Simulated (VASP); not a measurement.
Here is a VASP 6.6.1 calculation.

INCAR

```
SYSTEM = Ni
PREC = Accurate ; ENCUT = 520
EDIFF = 1E-6 ; ISMEAR = -1
SIGMA = 0.1 ; LREAL = .False.
LASPH = .True. ; NELM = 80
ALGO = Normal ; ISIF = 2
LWAVE = .False. ; LCHARG = .True.
LELF = .True. ; LVHAR = .True.
NBANDS = 28
```

The input KPOINTS:

```
Automatic mesh
0
Gamma
  17 17 5
  0 0 0
```

Contents of POSCAR:

```
Ni
1.0
    2.3514724815      0.0000000000      0.0000000000
   -1.1757362408      2.0364349053      0.0000000000
    0.0000000000      0.0000000000      7.7043314958
Ni
4
Direct
    0.0000000000      1.0000000000      0.0000000000
    1.0000000000      1.0000000000      0.5000000000
    0.3333333333      0.6666666667      0.2500000000
    0.6666666667      0.3333333333      0.7500000000
```

Potentials or basis: VASP PAW LDA potentials, release 64 (Ni).

The run is started by

```sh
$ cat potpaw_LDA.64/Ni/POTCAR > POTCAR
$ mpirun -np 1 vasp_std > vasp.out
```

Predict the band gap on the k mesh.

zero (bands 20 and 21 overlap by 0.73 eV).

What does it give for the pressure?

25.6 GPa.

Caveat: the cell stands under pressure; the run has no spin polarisation. Spin polarisation is off, so any magnetic state and its effect on volume and gap are missing.

Timing: the LDA single point behind this (4 atoms in its input) took 1.7 min of wall time on one MPI rank of Intel Xeon Platinum 8259CL (Skylake/Cascade Lake). The host was shared, so the time is rough.
